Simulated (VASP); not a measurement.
Crystal: MgH4.

```
CELL_PARAMETERS angstrom
3.09867 0.00000 0.00000
-1.54933 2.68352 0.00000
0.00000 0.00000 3.98107
ATOMIC_POSITIONS crystal
Mg 0.00000 0.00000 0.00000
H 0.50000 0.00000 0.50000
H 0.00000 0.50000 0.50000
H 0.50000 0.50000 0.50000
H 0.00000 0.00000 0.50000
```

The cell was generated, and may not be a known phase.

| Item | Value |
| --- | --- |
| Program | VASP 6.6.1 |
| Task | relaxation of cell and atoms |
| Functional | PBE |
| Potentials or basis | VASP PAW PBE potentials, release 64 (Mg, H) |
| Cutoff | 600 eV |
| k mesh | 15 × 15 × 10 |
| Occupations | gaussian, width 0.1 eV |
| Spin | no spin polarisation |

At the start: pressure 0.5 GPa; volume 6.62 Å³/atom.

Problem. Where does the relaxation end?

Solution. Over 8 steps the energy falls by 15.2 meV/atom and the volume is 6.88 Å³/atom (+3.9 %); space group P6/mmm (No. 191, to 0.1 Å) before and after.

The path:
```csv
step,energy change (eV),largest force (eV/Å),pressure (GPa),volume (Å³)
1,0.0000,0.0000,0.47,33.10
2,-0.0147,0.0000,0.40,33.19
3,-0.0555,0.0000,0.47,33.44
4,-0.0709,0.0000,1.54,33.80
5,-0.0736,0.0000,1.05,33.71
6,-0.0737,0.0000,1.10,33.72
7,-0.0736,0.0000,1.18,33.74
8,-0.0761,0.0000,0.07,34.40
```

Final structure:
```xyz
5
Lattice="3.0074 0.0000 0.0000 -1.5037 2.6045 0.0000 0.0000 0.0000 4.3912" Properties=species:S:1:pos:R:3 pbc="T T T"
Mg    0.0000    0.0000    4.3912
H     1.5037    0.0000    2.1956
H    -0.7519    1.3022    2.1956
H     0.7519    1.3022    2.1956
H    -1.5037    2.6045    2.1956
```

Time and hardware: the PBE cell relaxation behind this (5 atoms in its input) took 3.5 min (wall time) on one MPI rank of Intel Xeon Platinum 8259CL (Skylake/Cascade Lake). The command was `mpirun -np 1 vasp_std > vasp.out`. The host was shared with other jobs, which can slow a run.
